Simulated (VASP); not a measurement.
A run of VASP 6.6.1 is set up as follows.

File INCAR:

```
SYSTEM = FePt
PREC = Accurate
ENCUT = 520
EDIFF = 1E-7
ISMEAR = -1
SIGMA = 0.05
LREAL = .False.
LASPH = .True.
NELM = 60
ALGO = Normal
ISIF = 2
LWAVE = .False.
LCHARG = .True.
GGA = PE
LELF = .True.
LVHAR = .True.
NBANDS = 16
```

File KPOINTS:

```
regular mesh
0
Gamma
  10 10 7
  0 0 0
```

Contents of POSCAR:

```
FePt
1.0
    2.7235000000      0.0000000000      0.0000000000
    0.0000000000      2.7235000000      0.0000000000
    0.0000000000      0.0000000000      3.7200000000
Pt Fe
1 1
Direct
    0.5000000000      0.5000000000      0.5000000000
    0.0000000000      0.0000000000      0.0000000000
```

Potentials or basis: VASP PAW PBE potentials, release 64 (Pt, Fe).

Run with:

```bash
$ cat potpaw_PBE.64/Pt/POTCAR potpaw_PBE.64/Fe/POTCAR > POTCAR
$ mpirun -np 1 vasp_std > vasp.out
```

**Question.** What does it give for the pressure?

**Answer.** -13.3 GPa.

**Question.** What does it give for the band gap on the k mesh?

**Answer.** Zero (bands 9 and 10 overlap by 1.28 eV).

Stress tensor (GPa, compression positive):
```
-14.54   0.00   0.00
  0.00 -14.54   0.00
  0.00   0.00 -10.88
```

Caveat: the cell stands under tension; spin-orbit coupling is left out, which moves the levels of the heavy elements; the run has no spin polarisation. Spin polarisation is off, so any magnetic state and its effect on volume and gap are missing.

The PBE single point behind this (2 atoms in its input) needed 59 s on one MPI rank of Intel Xeon 8259CL. The host was shared, so the time is rough.
